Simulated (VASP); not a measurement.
# Y2Ga (Pn-3m) in VASP: single point with PBE

Aim: the single point of Y2Ga with PBE.

Everything below comes from runs of VASP 6.6.1. Logs are shortened: lines on timing, memory, paths and dates and some standing lists are left out, and cuts for length are marked.

### Step 1. The cell of the first run

The structure is cubic, space group Pn-3m (No. 224). Conventional cell: a = 6.154 Å, b = 6.154 Å, c = 6.154 Å, α = 90.00°, β = 90.00°, γ = 90.00°. Within 3.5 Å of Y (site symmetry -3m) lie 2 Ga at 2.66 Å. Ga (site symmetry -43m) has 4 Y at 2.66 Å within 3.5 Å.

### Step 2. Single point, PBE

INCAR reads:

```
SYSTEM = Y2Ga
PREC = Accurate ; ENCUT = 500
EDIFF = 1E-6 ; ISMEAR = 0
SIGMA = 0.1 ; LREAL = .False.
LASPH = .True. ; NELM = 120
ALGO = Normal ; ISIF = 2
LWAVE = .False. ; LCHARG = .False.
GGA = PE ; NBANDS = 44
GGA_COMPAT = .False.
```

KPOINTS reads:

```
regular mesh
0
Gamma
  6 6 6
  0 0 0
```

POSCAR reads:

```
Y2Ga
1.0
    6.1539373666      0.0000000000      0.0000000000
    0.0000000000      6.1539373666      0.0000000000
    0.0000000000      0.0000000000      6.1539373666
Y Ga
4 2
Direct
    0.2500000000      0.2500000000      0.2500000000
    0.2500000000      0.7500000000      0.7500000000
    0.7500000000      0.7500000000      0.2500000000
    0.7500000000      0.2500000000      0.7500000000
    0.0000000000      0.0000000000      0.0000000000
    0.5000000000      0.5000000000      0.5000000000
```

Potentials or basis: VASP PAW PBE potentials, release 64 (Y_sv, Ga_d).

Launch:

```
$ cat potpaw_PBE.64/Y_sv/POTCAR potpaw_PBE.64/Ga_d/POTCAR > POTCAR
$ mpirun -np 1 vasp_std > vasp.out
```

OUTCAR:

```text
SYSTEM = Y2Ga
   PREC = Accurate
   ENCUT = 500
   EDIFF = 1E-6
   ISMEAR = 0
   LREAL = .False.
   LASPH = .True.
   NELM = 120
   ISIF = 2
   GGA = PE

 ion  position               nearest neighbor table
   1  0.250  0.250  0.250-   5 2.66   6 2.66   4 4.35   2 4.35   3 4.35   2 4.35   4 4.35   2 4.35
                             3 4.35   2 4.35   3 4.35   4 4.35   4 4.35   3 4.35
   2  0.250  0.750  0.750-   5 2.66   6 2.66   4 4.35   1 4.35   3 4.35   1 4.35   3 4.35   1 4.35
                             4 4.35   1 4.35   3 4.35   4 4.35   3 4.35   4 4.35
   3  0.750  0.750  0.250-   5 2.66   6 2.66   4 4.35   1 4.35   2 4.35   2 4.35   4 4.35   1 4.35
                             4 4.35   4 4.35   1 4.35   2 4.35   2 4.35   1 4.35
   4  0.750  0.250  0.750-   5 2.66   6 2.66   3 4.35   1 4.35   2 4.35   1 4.35   3 4.35   2 4.35
                             3 4.35   3 4.35   1 4.35   2 4.35   1 4.35   2 4.35
   5  0.000  0.000  0.000-   1 2.66   2 2.66   3 2.66   4 2.66
   6  0.500  0.500  0.500-   1 2.66   2 2.66   3 2.66   4 2.66

  LATTYP: Found a simple cubic cell.
 ALAT       =     6.1539373666

  Lattice vectors:

 A1 = (   6.1539373666,   0.0000000000,   0.0000000000)
 A2 = (   0.0000000000,   6.1539373666,   0.0000000000)
 A3 = (   0.0000000000,   0.0000000000,   6.1539373666)

Analysis of symmetry for initial positions (statically):
=====================================================================
 Subroutine PRICEL returns:
 Original cell was already a primitive cell.

 Routine SETGRP: Setting up the symmetry group for a
 simple cubic supercell.

 Subroutine GETGRP returns: Found 48 space group operations
 (whereof 24 operations were pure point group operations)
 out of a pool of 48 trial point group operations.

The static configuration has the point symmetry T_d .
 The point group associated with its full space group is O_h .

Analysis of symmetry for dynamics (positions and initial velocities):
=====================================================================
 Subroutine PRICEL returns:
 Original cell was already a primitive cell.

 Routine SETGRP: Setting up the symmetry group for a
 simple cubic supercell.

 Subroutine GETGRP returns: Found 48 space group operations
 (whereof 24 operations were pure point group operations)
 out of a pool of 48 trial point group operations.

The dynamic configuration has the point symmetry T_d .
 The point group associated with its full space group is O_h .

 Subroutine INISYM returns: Found 48 space group operations
 (whereof 24 operations are pure point group operations),
 and found     1 'primitive' translations

----------------------------------------------------------------------------------------

                                     Primitive cell

  volume of cell :     233.0554

  direct lattice vectors                    reciprocal lattice vectors
     6.153937367  0.000000000  0.000000000     0.162497591  0.000000000  0.000000000
     0.000000000  6.153937367  0.000000000     0.000000000  0.162497591  0.000000000
     0.000000000  0.000000000  6.153937367     0.000000000  0.000000000  0.162497591

  length of vectors
     6.153937367  6.153937367  6.153937367     0.162497591  0.162497591  0.162497591

  position of ions in fractional coordinates (direct lattice)
     0.250000000  0.250000000  0.250000000
     0.250000000  0.750000000  0.750000000
     0.750000000  0.750000000  0.250000000
     0.750000000  0.250000000  0.750000000
     0.000000000  0.000000000  0.000000000
     0.500000000  0.500000000  0.500000000

  ion indices of the primitive-cell ions
   primitive index   ion index
                 1           1
                 2           2
                 3           3
                 4           4
                 5           5
                 6           6

----------------------------------------------------------------------------------------

 KPOINTS: regular mesh

Automatic generation of k-mesh.
 Grid dimensions read from file:
 generate k-points for:    6    6    6

 Generating k-lattice:

  Cartesian coordinates                     Fractional coordinates (reciprocal lattice)
     0.027082932  0.000000000  0.000000000     0.166666667  0.000000000  0.000000000
     0.000000000  0.027082932  0.000000000     0.000000000  0.166666667  0.000000000
     0.000000000  0.000000000  0.027082932     0.000000000  0.000000000  0.166666667

  Length of vectors
     0.027082932  0.027082932  0.027082932

  Shift w.r.t. Gamma in fractional coordinates (k-lattice)
     0.000000000  0.000000000  0.000000000

 Subroutine IBZKPT returns following result:
 ===========================================

 Found     20 irreducible k-points:

 Following reciprocal coordinates:
            Coordinates               Weight
  0.000000  0.000000  0.000000      1.000000
  0.166667  0.000000  0.000000      6.000000
  0.333333  0.000000  0.000000      6.000000
  0.500000  0.000000  0.000000      3.000000
  0.166667  0.166667  0.000000     12.000000
  0.333333  0.166667  0.000000     24.000000
[... 12 lines left out ...]
  0.500000  0.500000  0.333333      6.000000
  0.500000  0.500000  0.500000      1.000000
   k-points           NKPTS =     20   k-points in BZ     NKDIM =     20   number of bands    NBANDS=     44
   number of dos      NEDOS =    301   number of ions     NIONS =      6
   total plane-waves  NPLWV = 110592
   dimension x,y,z NGX =    48 NGY =   48 NGZ =   48
   dimension x,y,z NGXF=    96 NGYF=   96 NGZF=   96
   ions per type =               4   2
   NGX,Y,Z   is equivalent  to a cutoff of  12.97, 12.97, 12.97 a.u.
   NGXF,Y,Z  is equivalent  to a cutoff of  25.93, 25.93, 25.93 a.u.
 SYSTEM =  Y2Ga
   PREC   = accura    normal or accurate (medium, high low for compatibility)
   ISTART =      0    job   : 0-new  1-cont  2-samecut
   ICHARG =      2    charge: 1-file 2-atom 10-const
   ISPIN  =      1    spin polarized calculation?
   LNONCOLLINEAR =      F non collinear calculations
   LSORBIT =      F    spin-orbit coupling
   LASPH  =      T    aspherical Exc in radial PAW
   ENCUT  =  500.0 eV  36.75 Ry    6.06 a.u.  11.22 11.22 11.22*2*pi/ulx,y,z
   NELM   =    120;   NELMIN=  2; NELMDL= -5     # of ELM steps
   EDIFF  = 0.1E-05   stopping-criterion for ELM
   LREAL  =      F    real-space projection
   EDIFFG = 0.1E-04   stopping-criterion for IOM
   NSW    =      0    number of steps for IOM
   IBRION =     -1    ionic relax: 0-MD 1-quasi-New 2-CG
   NFREE  =      0    steps in history (QN), initial steepest desc. (CG)
   ISIF   =      2    stress and relaxation
   ISYM   =      2    0-nonsym 1-usesym 2-fastsym
   POTIM  = 0.5000    time-step for ionic-motion
   TEBEG  =    0.0;   TEEND  =   0.0 temperature during run
   PSTRESS=    0.0 pullay stress
   NELECT =      70.0000    total number of electrons
   NUPDOWN=      -1.0000    fix difference up-down
   EMIN   =  10.00;   EMAX   =-10.00  energy-range for DOS
   EFERMI =   0.00;   METHOD = LEGACY
   ISMEAR =     0;   SIGMA  =   0.10  broadening in eV -4-tet -1-fermi 0-gaus
   EFERMI_NEDOS =   21; number of points for ismear=-14 and -15
   IALGO  =     38    algorithm
   IMIX   =      4    mixing-type and parameters
     AMIX     =   0.40;   BMIX     =  1.00
     AMIX_MAG =   1.60;   BMIX_MAG =  1.00
  volume/ion in A,a.u.               =      38.84       262.12
  Fermi-wavevector in a.u.,A,eV,Ry     =   1.096363  2.071826 16.354369  1.202012
  Thomas-Fermi vector in A             =   2.232704
   LORBIT       =      0    0 simple, 1 ext, 2 COOP (PROOUT), +10 PAW based schemes
   GGA     = PE    functional components
   LHFCALC =     F    Hartree Fock is set to
   AEXX    =    0.0000 exact exchange contribution
   IVDW    =     0    specifies the selected vdW correction
   LEPSILON=     F    determine dielectric tensor
   LRPA    =     F    only Hartree local field effects (RPA)
 non-spin polarized calculation
 Gauss-broadening in eV      SIGMA  =   0.10
  energy-cutoff  :      500.00
  volume of cell :      233.06
 maximum number of plane-waves:      5960
 NGX is ok and might be reduce to    48

 number of electron      70.0000007 magnetization

 Free energy of the ion-electron system (eV)
  ---------------------------------------------------
  ext. energy  EPLUGINS =         0.00000000
  ---------------------------------------------------
  free energy    TOTEN  =       -28.01545155 eV

  energy without entropy =      -27.99377293  energy(sigma->0) =      -28.00461224

 E-fermi :   1.6979     XC(G=0):  -8.3138

 val. band max:        1.6703311137   @ k =   0.0000   0.0000   0.0000
 cond. band min:       1.7050872464   @ k =   0.1667   0.0000   0.0000
 fundamental gap:      0.0347561327
 Fermi energy:         1.6978656752

 k-point     1 :       0.0000    0.0000    0.0000
  band No.  band energies     occupation
      1     -41.7392      2.00000
      2     -41.7330      2.00000
      3     -41.7330      2.00000
      4     -41.7330      2.00000
      5     -21.7688      2.00000
      6     -21.7688      2.00000
[... 36 lines left out ...]
     43       3.9906      0.00000
     44       3.9907      0.00000

 k-point     2 :       0.1667    0.0000    0.0000
  band No.  band energies     occupation
      1     -41.7388      2.00000
      2     -41.7334      2.00000
      3     -41.7330      2.00000
      4     -41.7330      2.00000
      5     -21.7661      2.00000
      6     -21.7652      2.00000
[... 36 lines left out ...]
     43       3.9540      0.00000
     44       4.0391      0.00000

 k-point     3 :       0.3333    0.0000    0.0000
  band No.  band energies     occupation
      1     -41.7377      2.00000
      2     -41.7346      2.00000
      3     -41.7330      2.00000
      4     -41.7330      2.00000
      5     -21.7586      2.00000
      6     -21.7554      2.00000
[... 788 lines left out ...]
     43       3.9663      0.00000
     44       3.9690      0.00000

 k-point    20 :       0.5000    0.5000    0.5000
  band No.  band energies     occupation
      1     -41.7352      2.00000
      2     -41.7343      2.00000
      3     -41.7343      2.00000
      4     -41.7343      2.00000
      5     -21.7681      2.00000
      6     -21.7681      2.00000
[... 36 lines left out ...]
     43       4.2374      0.00000
     44       4.2375      0.00000

------------------------ aborting loop because EDIFF is reached ----------------------------------------

  FORCE on cell =-STRESS in cart. coord.  units (eV):
  Direction    XX          YY          ZZ          XY          YZ          ZX
  --------------------------------------------------------------------------------------
  -------------------------------------------------------------------------------------
  Total        0.0323586      0.0323586      0.0323586     -0.0000000      0.0000000     -0.0000000
  in kB        0.2224547      0.2224547      0.2224547     -0.0000000      0.0000000     -0.0000000
  external PRESSURE =       0.2224547 kB  Pullay stress =       0.0000000 kB

 VOLUME and BASIS-vectors are now :
 -----------------------------------------------------------------------------
  energy-cutoff  :      500.00
  volume of cell :      233.06
      direct lattice vectors                 reciprocal lattice vectors
     6.153937367  0.000000000  0.000000000     0.162497591  0.000000000  0.000000000
     0.000000000  6.153937367  0.000000000     0.000000000  0.162497591  0.000000000
     0.000000000  0.000000000  6.153937367     0.000000000  0.000000000  0.162497591

 POSITION                                       TOTAL-FORCE (eV/Angst)
 -----------------------------------------------------------------------------------
      1.53848      1.53848      1.53848        -0.000000      0.000000      0.000000
      1.53848      4.61545      4.61545         0.000000     -0.000000      0.000000
      4.61545      4.61545      1.53848         0.000000     -0.000000     -0.000000
      4.61545      1.53848      4.61545        -0.000000      0.000000      0.000000
      0.00000      0.00000      0.00000        -0.000000     -0.000000      0.000000
      3.07697      3.07697      3.07697         0.000000      0.000000      0.000000
 -----------------------------------------------------------------------------------
    total drift:                               -0.000000     -0.000000      0.000000

  FREE ENERGIE OF THE ION-ELECTRON SYSTEM (eV)
  ---------------------------------------------------
  free  energy   TOTEN  =       -28.0154515521 eV

  energy  without entropy=      -27.9937729291  energy(sigma->0) =      -28.00461224
```

Wall time 3.3 min (1 thread of Intel Xeon 8481C, shared host); peak memory 0.43 GiB.

Results:

```yaml
Free_energy: -28.0155 eV
Pressure: 0.0 GPa
Band_gap_on_the_k_mesh: zero (bands 35 and 36 overlap by 0.86 eV)
```

Levels at points of the mesh, in eV from the Fermi level:
```tsv
k point	band 33	band 34	band 35	band 36	band 37	band 38
(0.00, 0.00, 0.00)	-0.03	-0.03	0.68	0.68	0.68	0.85
(0.50, 0.00, 0.00)	-0.84	-0.84	-0.10	-0.10	0.29	0.29
(0.50, 0.50, 0.00)	-0.36	-0.36	-0.19	-0.19	0.34	0.34
(0.50, 0.50, 0.50)	-0.75	-0.75	0.01	0.01	0.01	1.12
```

The gap in the log of VASP goes by the Fermi energy; the results here count the filled bands.